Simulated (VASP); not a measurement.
# GaReSi (P4/nmm) in VASP: single point with PBE+D3(BJ)

Aim: the single point of GaReSi with PBE+D3(BJ).

Everything below comes from runs of VASP 6.6.1. Logs are shortened: lines on timing, memory, paths and dates and some standing lists are left out, and cuts for length are marked.

## Step 1: The cell of the first run

The structure is tetragonal, space group P4/nmm (No. 129). The conventional cell has a = 3.183 Å, b = 3.183 Å, c = 8.051 Å, α = 90.00°, β = 90.00°, γ = 90.00°. Re (site symmetry 4mm) has 5 Si at 2.53 to 2.54 Å and 5 Ga at 2.70 to 2.87 Å and 4 Re at 3.18 Å within 3.3 Å. Within 3.5 Å of Ga (site symmetry 4mm) lie 8 Ga at 2.64 to 3.18 Å and 1 Si at 2.66 Å and 5 Re at 2.70 to 2.87 Å. Si (site symmetry 4mm) has 5 Re at 2.53 to 2.54 Å and 8 Si at 2.63 to 3.18 Å and 1 Ga at 2.66 Å within 3.3 Å.

## Step 2: Single point, PBE+D3(BJ)

File INCAR:

```
SYSTEM = GaReSi
  ALGO = Normal
  EDIFF = 1E-6
  ENCUT = 600
  GGA = PE
  GGA_COMPAT = .FALSE.
  ISIF = 2
  ISMEAR = -1
  IVDW = 12
  LASPH = .TRUE.
  LCHARG = .FALSE.
  LREAL = .FALSE.
  LWAVE = .FALSE.
  NBANDS = 33
  NELM = 120
  PREC = Accurate
  SIGMA = 0.1
```

File KPOINTS:

```
k-points
0
G
  6 6 3
  0 0 0
```

File POSCAR:

```
GaReSi
1.0
    3.1834431885      0.0000000000      0.0000000000
    0.0000000000      3.1834431885      0.0000000000
    0.0000000000      0.0000000000      8.0514471519
Re Ga Si
2 2 2
Direct
    0.7500000000      0.7500000000      0.7296524068
    0.2500000000      0.2500000000      0.2703475932
    0.2500000000      0.2500000000      0.9143268755
    0.7500000000      0.7500000000      0.0856731245
    0.7500000000      0.7500000000      0.4158563449
    0.2500000000      0.2500000000      0.5841436551
```

Potentials or basis: VASP PAW PBE potentials, release 64 (Re, Ga_d, Si).

Launch:

```console
$ cat potpaw_PBE.64/Re/POTCAR potpaw_PBE.64/Ga_d/POTCAR potpaw_PBE.64/Si/POTCAR > POTCAR
$ mpirun -np 1 vasp_std > vasp.out
```

OUTCAR:

```text
SYSTEM = GaReSi
   EDIFF = 1E-6
   ENCUT = 600
   GGA = PE
   ISIF = 2
   ISMEAR = -1
   IVDW = 12
   LASPH = .TRUE.
   LREAL = .FALSE.
   NELM = 120
   PREC = Accurate
 IVDW          = 12

 ion  position               nearest neighbor table
   1  0.750  0.750  0.730-   5 2.53   6 2.54   6 2.54   6 2.54   6 2.54   3 2.70   3 2.70   3 2.70
                             3 2.70   4 2.87
   2  0.250  0.250  0.270-   6 2.53   5 2.54   5 2.54   5 2.54   5 2.54   4 2.70   4 2.70   4 2.70
                             4 2.70   3 2.87
   3  0.250  0.250  0.914-   4 2.64   4 2.64   4 2.64   4 2.64   6 2.66   1 2.70   1 2.70   1 2.70
                             1 2.70   2 2.87
   4  0.750  0.750  0.086-   3 2.64   3 2.64   3 2.64   3 2.64   5 2.66   2 2.70   2 2.70   2 2.70
                             2 2.70   1 2.87
   5  0.750  0.750  0.416-   1 2.53   2 2.54   2 2.54   2 2.54   2 2.54   6 2.63   6 2.63   6 2.63
                             6 2.63   4 2.66
   6  0.250  0.250  0.584-   2 2.53   1 2.54   1 2.54   1 2.54   1 2.54   5 2.63   5 2.63   5 2.63
                             5 2.63   3 2.66

  LATTYP: Found a simple tetragonal cell.
 ALAT       =     3.1834431885
 C/A-ratio  =     2.5291631341

  Lattice vectors:

 A1 = (   3.1834431885,   0.0000000000,   0.0000000000)
 A2 = (   0.0000000000,   3.1834431885,   0.0000000000)
 A3 = (   0.0000000000,   0.0000000000,   8.0514471519)

Analysis of symmetry for initial positions (statically):
=====================================================================
 Subroutine PRICEL returns:
 Original cell was already a primitive cell.

 Routine SETGRP: Setting up the symmetry group for a
 simple tetragonal supercell.

 Subroutine GETGRP returns: Found 16 space group operations
 (whereof  4 operations were pure point group operations)
 out of a pool of 16 trial point group operations.

The static configuration has the point symmetry C_2h.
 The point group associated with its full space group is D_4h.

Analysis of symmetry for dynamics (positions and initial velocities):
=====================================================================
 Subroutine PRICEL returns:
 Original cell was already a primitive cell.

 Routine SETGRP: Setting up the symmetry group for a
 simple tetragonal supercell.

 Subroutine GETGRP returns: Found 16 space group operations
 (whereof  4 operations were pure point group operations)
 out of a pool of 16 trial point group operations.

The dynamic configuration has the point symmetry C_2h.
 The point group associated with its full space group is D_4h.

 Subroutine INISYM returns: Found 16 space group operations
 (whereof  4 operations are pure point group operations),
 and found     1 'primitive' translations

----------------------------------------------------------------------------------------

                                     Primitive cell

  volume of cell :      81.5959

  direct lattice vectors                    reciprocal lattice vectors
     3.183443189  0.000000000  0.000000000     0.314125285  0.000000000  0.000000000
     0.000000000  3.183443189  0.000000000     0.000000000  0.314125285  0.000000000
     0.000000000  0.000000000  8.051447152     0.000000000  0.000000000  0.124201275

  length of vectors
     3.183443189  3.183443189  8.051447152     0.314125285  0.314125285  0.124201275

  position of ions in fractional coordinates (direct lattice)
     0.750000000  0.750000000  0.729652407
     0.250000000  0.250000000  0.270347593
     0.250000000  0.250000000  0.914326876
     0.750000000  0.750000000  0.085673124
     0.750000000  0.750000000  0.415856345
     0.250000000  0.250000000  0.584143655

  ion indices of the primitive-cell ions
   primitive index   ion index
                 1           1
                 2           2
                 3           3
                 4           4
                 5           5
                 6           6

----------------------------------------------------------------------------------------

 KPOINTS: k-points

Automatic generation of k-mesh.
 Grid dimensions read from file:
 generate k-points for:    6    6    3

 Generating k-lattice:

  Cartesian coordinates                     Fractional coordinates (reciprocal lattice)
     0.052354214  0.000000000  0.000000000     0.166666667  0.000000000  0.000000000
     0.000000000  0.052354214  0.000000000     0.000000000  0.166666667  0.000000000
     0.000000000  0.000000000  0.041400425     0.000000000  0.000000000  0.333333333

  Length of vectors
     0.052354214  0.052354214  0.041400425

  Shift w.r.t. Gamma in fractional coordinates (k-lattice)
     0.000000000  0.000000000  0.000000000

 Subroutine IBZKPT returns following result:
 ===========================================

 Found     20 irreducible k-points:

 Following reciprocal coordinates:
            Coordinates               Weight
  0.000000  0.000000  0.000000      1.000000
  0.166667  0.000000  0.000000      4.000000
  0.333333  0.000000  0.000000      4.000000
  0.500000  0.000000  0.000000      2.000000
  0.166667  0.166667  0.000000      4.000000
  0.333333  0.166667  0.000000      8.000000
[... 12 lines left out ...]
  0.500000  0.333333  0.333333      8.000000
  0.500000  0.500000  0.333333      2.000000
   k-points           NKPTS =     20   k-points in BZ     NKDIM =     20   number of bands    NBANDS=     33
   number of dos      NEDOS =    301   number of ions     NIONS =      6
   total plane-waves  NPLWV =  50176
   dimension x,y,z NGX =    28 NGY =   28 NGZ =   64
   dimension x,y,z NGXF=    56 NGYF=   56 NGZF=  128
   ions per type =               2   2   2
   NGX,Y,Z   is equivalent  to a cutoff of  14.62, 14.62, 13.21 a.u.
   NGXF,Y,Z  is equivalent  to a cutoff of  29.24, 29.24, 26.43 a.u.
 SYSTEM =  GaReSi
   PREC   = accura    normal or accurate (medium, high low for compatibility)
   ISTART =      0    job   : 0-new  1-cont  2-samecut
   ICHARG =      2    charge: 1-file 2-atom 10-const
   ISPIN  =      1    spin polarized calculation?
   LNONCOLLINEAR =      F non collinear calculations
   LSORBIT =      F    spin-orbit coupling
   LASPH  =      T    aspherical Exc in radial PAW
   ENCUT  =  600.0 eV  44.10 Ry    6.64 a.u.   6.36  6.36 16.08*2*pi/ulx,y,z
   NELM   =    120;   NELMIN=  2; NELMDL= -5     # of ELM steps
   EDIFF  = 0.1E-05   stopping-criterion for ELM
   LREAL  =      F    real-space projection
   EDIFFG = 0.1E-04   stopping-criterion for IOM
   NSW    =      0    number of steps for IOM
   IBRION =     -1    ionic relax: 0-MD 1-quasi-New 2-CG
   NFREE  =      0    steps in history (QN), initial steepest desc. (CG)
   ISIF   =      2    stress and relaxation
   ISYM   =      2    0-nonsym 1-usesym 2-fastsym
   POTIM  = 0.5000    time-step for ionic-motion
   TEBEG  =    0.0;   TEEND  =   0.0 temperature during run
   PSTRESS=    0.0 pullay stress
   NELECT =      48.0000    total number of electrons
   NUPDOWN=      -1.0000    fix difference up-down
   EMIN   =  10.00;   EMAX   =-10.00  energy-range for DOS
   EFERMI =   0.00;   METHOD = LEGACY
   ISMEAR =    -1;   SIGMA  =   0.10  broadening in eV -4-tet -1-fermi 0-gaus
   EFERMI_NEDOS =   21; number of points for ismear=-14 and -15
   IALGO  =     38    algorithm
   IMIX   =      4    mixing-type and parameters
     AMIX     =   0.40;   BMIX     =  1.00
     AMIX_MAG =   1.60;   BMIX_MAG =  1.00
  volume/ion in A,a.u.               =      13.60        91.77
  Fermi-wavevector in a.u.,A,eV,Ry     =   1.371721  2.592177 25.600982  1.881619
  Thomas-Fermi vector in A             =   2.497393
   LORBIT       =      0    0 simple, 1 ext, 2 COOP (PROOUT), +10 PAW based schemes
   GGA     = PE    functional components
   LHFCALC =     F    Hartree Fock is set to
   AEXX    =    0.0000 exact exchange contribution
   IVDW    =    12    specifies the selected vdW correction
   LEPSILON=     F    determine dielectric tensor
   LRPA    =     F    only Hartree local field effects (RPA)
 non-spin polarized calculation
  energy-cutoff  :      600.00
  volume of cell :       81.60
 maximum number of plane-waves:      2740
 NGX is ok and might be reduce to    28

 number of electron      48.0000017 magnetization

 Free energy of the ion-electron system (eV)
  ---------------------------------------------------
  ext. energy  EPLUGINS =         0.00000000
  ---------------------------------------------------
  free energy    TOTEN  =       -43.24456060 eV

  energy without entropy =      -43.23322189  energy(sigma->0) =      -43.23889125

 E-fermi :   9.6411     XC(G=0): -12.7948

 val. band max:        9.5326026112   @ k =   0.0000   0.0000   0.3333
 cond. band min:       9.7822732404   @ k =   0.1667   0.0000   0.0000
 fundamental gap:      0.2496706292
 Fermi energy:         9.6410934271

 k-point     1 :       0.0000    0.0000    0.0000
  band No.  band energies     occupation
      1      -5.7195      2.00000
      2      -5.6345      2.00000
      3      -5.5743      2.00000
      4      -5.5208      2.00000
      5      -5.5208      2.00000
      6      -5.3752      2.00000
[... 25 lines left out ...]
     32      15.6246      0.00000
     33      15.6731      0.00000

 k-point     2 :       0.1667    0.0000    0.0000
  band No.  band energies     occupation
      1      -5.6935      2.00000
      2      -5.6083      2.00000
      3      -5.6022      2.00000
      4      -5.5495      2.00000
      5      -5.5058      2.00000
      6      -5.4554      2.00000
[... 25 lines left out ...]
     32      15.5627      0.00000
     33      16.1049      0.00000

 k-point     3 :       0.3333    0.0000    0.0000
  band No.  band energies     occupation
      1      -5.6835      2.00000
      2      -5.6438      2.00000
      3      -5.6088      2.00000
      4      -5.5727      2.00000
      5      -5.4950      2.00000
      6      -5.4478      2.00000
[... 25 lines left out ...]
     32      15.8627      0.00000
     33      16.1811      0.00000

 k-point     4 :       0.5000    0.0000    0.0000
  band No.  band energies     occupation
      1      -5.6550      2.00000
      2      -5.6550      2.00000
      3      -5.6495      2.00000
      4      -5.6495      2.00000
      5      -5.3801      2.00000
      6      -5.3801      2.00000
[... 25 lines left out ...]
     32      14.6810      0.00000
     33      16.8112      0.00000

 k-point     5 :       0.1667    0.1667    0.0000
  band No.  band energies     occupation
      1      -5.6541      2.00000
      2      -5.6391      2.00000
      3      -5.6089      2.00000
      4      -5.5325      2.00000
      5      -5.5175      2.00000
      6      -5.4067      2.00000
[... 460 lines left out ...]
 k-point    18 :       0.3333    0.3333    0.3333
  band No.  band energies     occupation
      1      -5.6979      2.00000
      2      -5.6188      2.00000
      3      -5.5865      2.00000
      4      -5.4956      2.00000
      5      -5.4598      2.00000
      6      -5.3969      2.00000
[... 25 lines left out ...]
     32      14.4729      0.00000
     33      15.9390      0.00000

 k-point    19 :       0.5000    0.3333    0.3333
  band No.  band energies     occupation
      1      -5.6695      2.00000
      2      -5.6695      2.00000
      3      -5.5480      2.00000
      4      -5.5480      2.00000
      5      -5.4310      2.00000
      6      -5.4310      2.00000
[... 25 lines left out ...]
     32      13.3960      0.00000
     33      15.5442      0.00000

 k-point    20 :       0.5000    0.5000    0.3333
  band No.  band energies     occupation
      1      -5.6273      2.00000
      2      -5.6273      2.00000
      3      -5.6186      2.00000
      4      -5.6186      2.00000
      5      -5.3640      2.00000
      6      -5.3640      2.00000
[... 25 lines left out ...]
     32      13.4165      0.00000
     33      14.5005      0.00000

------------------------ aborting loop because EDIFF is reached ----------------------------------------

 Edisp (eV)   -3.15400

 E8    (eV) :    -1.4640

  FORCE on cell =-STRESS in cart. coord.  units (eV):
  Direction    XX          YY          ZZ          XY          YZ          ZX
  --------------------------------------------------------------------------------------
  -------------------------------------------------------------------------------------
  Total      -0.37771    -0.37771    -0.39354     0.00000    -0.00000    -0.00000
  in kB      -7.41652    -7.41652    -7.72737     0.00000    -0.00000    -0.00000
  external pressure =       -7.52 kB  Pullay stress =        0.00 kB

 VOLUME and BASIS-vectors are now :
 -----------------------------------------------------------------------------
  energy-cutoff  :      600.00
  volume of cell :       81.60
      direct lattice vectors                 reciprocal lattice vectors
     3.183443189  0.000000000  0.000000000     0.314125285  0.000000000  0.000000000
     0.000000000  3.183443189  0.000000000     0.000000000  0.314125285  0.000000000
     0.000000000  0.000000000  8.051447152     0.000000000  0.000000000  0.124201275

 POSITION                                       TOTAL-FORCE (eV/Angst)
 -----------------------------------------------------------------------------------
      2.38758      2.38758      5.87476        -0.000000     -0.000000     -0.002684
      0.79586      0.79586      2.17669        -0.000000      0.000000      0.002684
      0.79586      0.79586      7.36165        -0.000000      0.000000      0.002781
      2.38758      2.38758      0.68979        -0.000000      0.000000     -0.002781
      2.38758      2.38758      3.34825         0.000000      0.000000      0.011844
      0.79586      0.79586      4.70320         0.000000     -0.000000     -0.011844
 -----------------------------------------------------------------------------------
    total drift:                                0.000000      0.000000     -0.000000

  FREE ENERGIE OF THE ION-ELECTRON SYSTEM (eV)
  ---------------------------------------------------
  free  energy   TOTEN  =       -46.3985592252 eV

  energy  without entropy=      -46.3872205155  energy(sigma->0) =      -46.39288987
```

It took 1.7 min on 1 thread of Intel Xeon 8481C, shared host; peak memory 0.26 GiB.

What came out:

```yaml
Free_energy: -46.3986 eV
Pressure: -0.8 GPa
Largest_force: 0.012 eV/Å
Band_gap_on_the_k_mesh: 0.25 eV (least direct gap 0.89 eV)
Dispersion_energy_per_atom: -0.526 eV
```

Forces on the atoms (eV/Å):
```
Re   0.000  0.000 -0.003
Re   0.000  0.000  0.003
Ga   0.000  0.000  0.003
Ga   0.000  0.000 -0.003
Si   0.000  0.000  0.012
Si   0.000  0.000 -0.012
```

Levels at points of the mesh, in eV from the valence-band top:
```
           k point  band 20  band 21  band 22  band 23  band 24  band 25  band 26  band 27  band 28  band 29
(0.00, 0.00, 0.00)    -2.18    -0.94    -0.94    -0.11     0.00     0.89     0.89     3.25     4.10     4.44
(0.50, 0.00, 0.00)    -2.77    -2.45    -2.45    -0.88    -0.88     1.54     1.54     2.92     2.92     4.77
(0.50, 0.50, 0.00)    -3.34    -3.29    -3.29    -0.94    -0.94     1.82     1.82     2.34     2.34     3.52
```

Caveat: three body term missing; spin-orbit coupling is left out, which moves the levels of the heavy elements.
